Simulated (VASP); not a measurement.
# Nb3Sn (Pm-3n) in VASP: single point with PBE

Aim: the single point of Nb3Sn with PBE.

Everything below comes from runs of VASP 6.6.1. Logs are shortened: lines on timing, memory, paths and dates and some standing lists are left out, and cuts for length are marked.

## Step 1: The cell of the first run

Symmetry: Pm-3n, No. 223, cubic system. The conventional cell has a = 5.319 Å, b = 5.319 Å, c = 5.319 Å, α = 90.00°, β = 90.00°, γ = 90.00°. Nb (site symmetry -4m2) has 10 Nb at 2.66 to 3.26 Å and 4 Sn at 2.97 Å within 3.5 Å. Within 3.9 Å of Sn (site symmetry m-3) lie 12 Nb at 2.97 Å.

## Step 2: Single point, PBE

POSCAR

```
Nb3Sn
1.0
    5.3190079785      0.0000000000      0.0000000000
    0.0000000000      5.3190079785      0.0000000000
    0.0000000000      0.0000000000      5.3190079785
Nb Sn
6 2
Direct
    0.2500000000      0.0000000000      0.5000000000
    0.5000000000      0.7500000000      0.0000000000
    0.7500000000      0.0000000000      0.5000000000
    0.5000000000      0.2500000000      0.0000000000
    0.0000000000      0.5000000000      0.7500000000
    0.0000000000      0.5000000000      0.2500000000
    0.0000000000      0.0000000000      0.0000000000
    0.5000000000      0.5000000000      0.5000000000
```

INCAR.step1

```
  ALGO = Normal
  EDIFF = 1E-6
  ENCUT = 400
  GGA = PE
  GGA_COMPAT = False
  ISIF = 2
  ISMEAR = 0
  LASPH = True
  LCHARG = True
  LMAXMIX = 4
  LORBIT = 11
  LREAL = False
  LWAVE = False
  NBANDS = 63
  NEDOS = 2001
  NELM = 120
  PREC = Accurate
  SIGMA = 0.1
```

KPOINTS.step1

```
k-points
0
Gamma
  8 8 8
```

INCAR.step2

```
  ALGO = Normal
  EDIFF = 1E-6
  ENCUT = 400
  GGA = PE
  GGA_COMPAT = False
  ICHARG = 11
  ISIF = 2
  ISMEAR = -5
  LASPH = True
  LCHARG = False
  LMAXMIX = 4
  LORBIT = 11
  LREAL = False
  LWAVE = False
  NBANDS = 63
  NEDOS = 1001
  NELM = 120
  PREC = Accurate
  SIGMA = 0.1
```

KPOINTS.step2

```
k-points
0
Gamma
  12 12 12
```

Potentials or basis: VASP PAW PBE potentials, release 64 (Nb_sv, Sn_d).

Started as:

```bash
> cat potpaw_PBE.64/Nb_sv/POTCAR potpaw_PBE.64/Sn_d/POTCAR > POTCAR
> cp INCAR.step1 INCAR
> cp KPOINTS.step1 KPOINTS
> mpirun -np 1 vasp_std > vasp.out
> cp INCAR.step2 INCAR
> cp KPOINTS.step2 KPOINTS
> mpirun -np 1 vasp_std > vasp.out
```

OUTCAR:

```text
EDIFF = 1E-6
   ENCUT = 400
   GGA = PE
   ICHARG = 11
   ISIF = 2
   ISMEAR = -5
   LASPH = True
   LORBIT = 11
   LREAL = False
   NELM = 120
   PREC = Accurate

 ion  position               nearest neighbor table
   1  0.250  0.000  0.500-   3 2.66   3 2.66   8 2.97   7 2.97   8 2.97   7 2.97
   2  0.500  0.750  0.000-   4 2.66   4 2.66   8 2.97   8 2.97   7 2.97   7 2.97
   3  0.750  0.000  0.500-   1 2.66   1 2.66   8 2.97   7 2.97   8 2.97   7 2.97
   4  0.500  0.250  0.000-   2 2.66   2 2.66   8 2.97   8 2.97   7 2.97   7 2.97
   5  0.000  0.500  0.750-   6 2.66   6 2.66   8 2.97   7 2.97   7 2.97   8 2.97
   6  0.000  0.500  0.250-   5 2.66   5 2.66   8 2.97   7 2.97   7 2.97   8 2.97
   7  0.000  0.000  0.000-   1 2.97   2 2.97   3 2.97   4 2.97   5 2.97   6 2.97   1 2.97   3 2.97
                             5 2.97   6 2.97   2 2.97   4 2.97
   8  0.500  0.500  0.500-   1 2.97   2 2.97   3 2.97   4 2.97   5 2.97   6 2.97   2 2.97   4 2.97
                             1 2.97   3 2.97   5 2.97   6 2.97

  LATTYP: Found a simple cubic cell.
 ALAT       =     5.3190079785

  Lattice vectors:

 A1 = (   5.3190079785,   0.0000000000,   0.0000000000)
 A2 = (   0.0000000000,   5.3190079785,   0.0000000000)
 A3 = (   0.0000000000,   0.0000000000,   5.3190079785)

Analysis of symmetry for initial positions (statically):
=====================================================================
 Subroutine PRICEL returns:
 Original cell was already a primitive cell.

 Routine SETGRP: Setting up the symmetry group for a
 simple cubic supercell.

 Subroutine GETGRP returns: Found 48 space group operations
 (whereof 24 operations were pure point group operations)
 out of a pool of 48 trial point group operations.

The static configuration has the point symmetry T_h .
 The point group associated with its full space group is O_h .

Analysis of symmetry for dynamics (positions and initial velocities):
=====================================================================
 Subroutine PRICEL returns:
 Original cell was already a primitive cell.

 Routine SETGRP: Setting up the symmetry group for a
 simple cubic supercell.

 Subroutine GETGRP returns: Found 48 space group operations
 (whereof 24 operations were pure point group operations)
 out of a pool of 48 trial point group operations.

The dynamic configuration has the point symmetry T_h .
 The point group associated with its full space group is O_h .

 Subroutine INISYM returns: Found 48 space group operations
[... 130 lines left out ...]
     AMIX     =   0.40;   BMIX     =  1.00
     AMIX_MAG =   1.60;   BMIX_MAG =  1.00
  volume/ion in A,a.u.               =      18.81       126.94
  Fermi-wavevector in a.u.,A,eV,Ry     =   1.456620  2.752612 28.868034  2.121741
  Thomas-Fermi vector in A             =   2.573517
   LORBIT       =     11    0 simple, 1 ext, 2 COOP (PROOUT), +10 PAW based schemes
   GGA     = PE    functional components
   LHFCALC =     F    Hartree Fock is set to
   AEXX    =    0.0000 exact exchange contribution
   IVDW    =     0    specifies the selected vdW correction
   LEPSILON=     F    determine dielectric tensor
   LRPA    =     F    only Hartree local field effects (RPA)
 non-spin polarized calculation
 Fermi weights with tetrahedron method with Bloechl corrections
  energy-cutoff  :      400.00
  volume of cell :      150.48
 maximum number of plane-waves:      2800
 NGX is ok and might be reduce to    36

 number of electron     105.9999943 magnetization

 Free energy of the ion-electron system (eV)
  ---------------------------------------------------
  ext. energy  EPLUGINS =         0.00000000
  ---------------------------------------------------
  free energy    TOTEN  =       -70.33758575 eV

  energy without entropy =      -70.33758575  energy(sigma->0) =      -70.33758575

 E-fermi :  11.1501     XC(G=0): -12.2578

 val. band max:       11.2062151021   @ k =   0.5000   0.5000   0.5000
 cond. band min:      11.1515062554   @ k =   0.1667   0.1667   0.0000
 fundamental gap:     -0.0547088468
 Fermi energy:        11.1501064527

 k-point     1 :       0.0000    0.0000    0.0000
  band No.  band energies     occupation
      1     -43.4438      2.00000
      2     -43.3773      2.00000
      3     -43.3773      2.00000
      4     -43.1703      2.00000
      5     -43.1703      2.00000
      6     -43.1703      2.00000
[... 1573 lines left out ...]
     62      13.7830      0.00000
     63      13.9366      0.00000

 [... further k-points ...]

------------------------ aborting loop because EDIFF is reached ----------------------------------------

  FORCE on cell =-STRESS in cart. coord.  units (eV):
  Direction    XX          YY          ZZ          XY          YZ          ZX
  --------------------------------------------------------------------------------------
  -------------------------------------------------------------------------------------
  Total       -0.6534146     -0.6534146     -0.6534146     -0.0000000      0.0000000      0.0000000
  in kB       -6.9567680     -6.9567680     -6.9567680     -0.0000000      0.0000000      0.0000000
  external PRESSURE =      -6.9567680 kB  Pullay stress =       0.0000000 kB

 VOLUME and BASIS-vectors are now :
 -----------------------------------------------------------------------------
  energy-cutoff  :      400.00
  volume of cell :      150.48
      direct lattice vectors                 reciprocal lattice vectors
     5.319007979  0.000000000  0.000000000     0.188004982  0.000000000  0.000000000
     0.000000000  5.319007979  0.000000000     0.000000000  0.188004982  0.000000000
     0.000000000  0.000000000  5.319007979     0.000000000  0.000000000  0.188004982

 POSITION                                       TOTAL-FORCE (eV/Angst)
 -----------------------------------------------------------------------------------
      1.32975      0.00000      2.65950        -0.000000      0.000000      0.000000
      2.65950      3.98926      0.00000         0.000000      0.000000      0.000000
      3.98926      0.00000      2.65950         0.000000     -0.000000     -0.000000
      2.65950      1.32975      0.00000        -0.000000     -0.000000     -0.000000
      0.00000      2.65950      3.98926         0.000000      0.000000     -0.000000
      0.00000      2.65950      1.32975        -0.000000     -0.000000      0.000000
      0.00000      0.00000      0.00000        -0.000000     -0.000000      0.000000
      2.65950      2.65950      2.65950        -0.000000     -0.000000      0.000000
 -----------------------------------------------------------------------------------
    total drift:                                0.000000      0.000000     -0.000000

  FREE ENERGIE OF THE ION-ELECTRON SYSTEM (eV)
  ---------------------------------------------------
  free  energy   TOTEN  =       -70.3375857541 eV

  energy  without entropy=      -70.3375857541  energy(sigma->0) =      -70.33758575

 total charge

# of ion       s       p       d       tot
------------------------------------------
    1        2.181   5.998   2.507  10.685
    2        2.181   5.998   2.507  10.685
    3        2.181   5.998   2.507  10.685
    4        2.181   5.998   2.507  10.685
    5        2.181   5.998   2.507  10.685
    6        2.181   5.998   2.507  10.685
    7        1.085   1.429  10.049  12.563
    8        1.085   1.429  10.049  12.563
--------------------------------------------------
tot         15.254  38.847  35.139  89.239
```

OSZICAR.step1:

```text
N       E                     dE             d eps       ncg     rms          rms(c)
DAV:   1     0.157309951221E+04    0.15731E+04   -0.45286E+04  4624   0.191E+03
DAV:   2     0.172906286940E+03   -0.14002E+04   -0.13718E+04  4433   0.708E+02
DAV:   3    -0.462980432838E+02   -0.21920E+03   -0.21105E+03  5927   0.237E+02
DAV:   4    -0.714907989053E+02   -0.25193E+02   -0.24546E+02  6660   0.719E+01
DAV:   5    -0.733959606712E+02   -0.19052E+01   -0.18830E+01  7996   0.177E+01    0.179E+01
DAV:   6    -0.706308580111E+02    0.27651E+01   -0.88172E+00  6092   0.144E+01    0.585E+00
DAV:   7    -0.703828494225E+02    0.24801E+00   -0.18707E+00  6804   0.650E+00    0.259E+00
DAV:   8    -0.703830433492E+02   -0.19393E-03   -0.22398E-01  6965   0.235E+00    0.739E-01
DAV:   9    -0.703839205181E+02   -0.87717E-03   -0.34682E-02  6460   0.979E-01    0.361E-01
DAV:  10    -0.703843845255E+02   -0.46401E-03   -0.60594E-03  6805   0.376E-01    0.530E-02
DAV:  11    -0.703843554127E+02    0.29113E-04   -0.53178E-04  6068   0.124E-01    0.283E-02
DAV:  12    -0.703843402289E+02    0.15184E-04   -0.47012E-05  7637   0.371E-02    0.475E-03
DAV:  13    -0.703843389689E+02    0.12600E-05   -0.35910E-06  4348   0.104E-02    0.269E-03
DAV:  14    -0.703843388180E+02    0.15091E-06   -0.58340E-07  3612   0.578E-03
   1 F= -.70384339E+02 E0= -.70347240E+02  d E =-.741974E-01
```

It took 15 min on 1 thread of Oxide Virtual Turin-like, shared host; peak memory 0.45 GiB.

What came out:

- Valence electrons inside the program's atomic spheres: Nb 10.69; Sn 12.56

Levels at points of the mesh, in eV from the Fermi level:
| k point | band 51 | band 52 | band 53 | band 54 | band 55 | band 56 |
| --- | --- | --- | --- | --- | --- | --- |
| (0.00, 0.00, 0.00) | -0.52 | -0.52 | -0.05 | -0.05 | 2.35 | 2.35 |
| (0.50, 0.00, 0.00) | -0.80 | -0.80 | -0.37 | -0.37 | 1.49 | 1.49 |
| (0.50, 0.50, 0.00) | 0.18 | 0.19 | 0.19 | 0.59 | 0.62 | 0.62 |
| (0.50, 0.50, 0.50) | 0.06 | 0.06 | 0.12 | 0.12 | 0.12 | 0.12 |

Caveat: spin-orbit coupling is left out, which moves the levels of the heavy elements.
